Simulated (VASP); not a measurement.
A run of VASP 6.6.1 is set up as follows.

Contents of INCAR:

```
SYSTEM = H6C2O
  PREC = Accurate
  ENCUT = 520
  EDIFF = 1E-6
  ISMEAR = -1
  SIGMA = 0.05
  LREAL = Auto
  LASPH = .TRUE.
  NELM = 120
  ALGO = Normal
  ISIF = 2
  LWAVE = .FALSE.
  LCHARG = .FALSE.
  GGA = PE
  IVDW = 12
  NBANDS = 64
  GGA_COMPAT = .FALSE.
```

The input KPOINTS:

```
Automatic mesh
0
G
  1 1 1
  0 0 0
```

POSCAR

```
H6C2O
1.0
    7.5290720000      0.0000000000      0.0000000000
    0.0000000000      7.5290720000      0.0000000000
    0.0000000000      0.0000000000      7.5290720000
C O H
8 4 24
Direct
    0.3713073802      0.0057244771      0.1068923235
    0.2268407049      0.1202273003      0.0628895566
    0.8884760300      0.0776191276      0.5944955766
    0.7126641902      0.1880842686      0.6580757894
    0.1377991869      0.6653276792      0.5975636838
    0.3074748123      0.5761400608      0.5522194502
    0.9592417233      0.6112307068      0.0829451491
    0.7617406235      0.5416736618      0.0731431443
    0.0999591982      0.1045015906      0.2044076614
    0.6877740046      0.2077546874      0.8454295563
    0.3027331921      0.5005796199      0.3864885340
    0.7090382454      0.3831547899      0.1690779421
    0.0175320411      0.2081929885      0.1890139980
    0.2806189129      0.2775906513      0.0788012122
    0.1731820336      0.1127894646     -0.0732228354
    0.4896619397      0.0423425357      0.0363789854
    0.3914957912      0.0152874086      0.2504159875
    0.3632187340     -0.1499122335      0.0824802844
    0.6863262830      0.3336533374      0.8692837577
    0.6891021895      0.3119906411      0.5935791290
    0.5972582013      0.1098541759      0.6055859208
    0.9886344559      0.1351693808      0.5180585336
    0.9525343894      0.0458887895      0.7307275053
    0.8523095542     -0.0407221501      0.5027711250
    0.4207955509      0.4670827959      0.3363229891
    0.3831680717      0.6903772470      0.5402790676
    0.3618374217      0.4823834863      0.6556053654
    0.1304808880      0.7316970803      0.7465860334
    0.1145293869      0.7468251067      0.4936996219
    0.0464200635      0.5519272495      0.6094110934
    0.7604124386      0.2724372937      0.1042359536
    0.6849848162      0.6641854401      0.1320614280
    0.7256671207      0.5485005323     -0.0737142639
    0.9858452675      0.7277523711     -0.0027759065
    0.9902946870      0.6158395085      0.2202661895
    1.0412172974      0.5156943645      0.0079956733
```

Potentials or basis: VASP PAW PBE potentials, release 64 (C, O, H).

Command:

```bash
$ cat potpaw_PBE.64/C/POTCAR potpaw_PBE.64/O/POTCAR potpaw_PBE.64/H/POTCAR > POTCAR
$ mpirun -np 1 vasp_gam > vasp.out
```

Q: What does it give for the pressure?

A: -1.1 GPa.

Q: Predict the band gap on the k mesh.

A: 4.46 eV.

Q: Predict the dispersion energy per atom.

A: -0.033 eV.

Q: Predict the largest force.

A: 5.906 eV/Å.

Stress tensor (GPa, compression positive):
```
 1.63  0.75  1.53
 0.75 -3.00 -1.99
 1.53 -1.99 -1.97
```

Caveat: the k points lie up to 0.83 Å⁻¹ apart; the atoms stand as in a frame of molecular dynamics.

Cost: the PBE+D3(BJ) single point behind this (36 atoms in its input) took 1.7 min of wall time on one MPI rank of Intel Xeon 8481C. The host was shared with other jobs, which can slow a run.
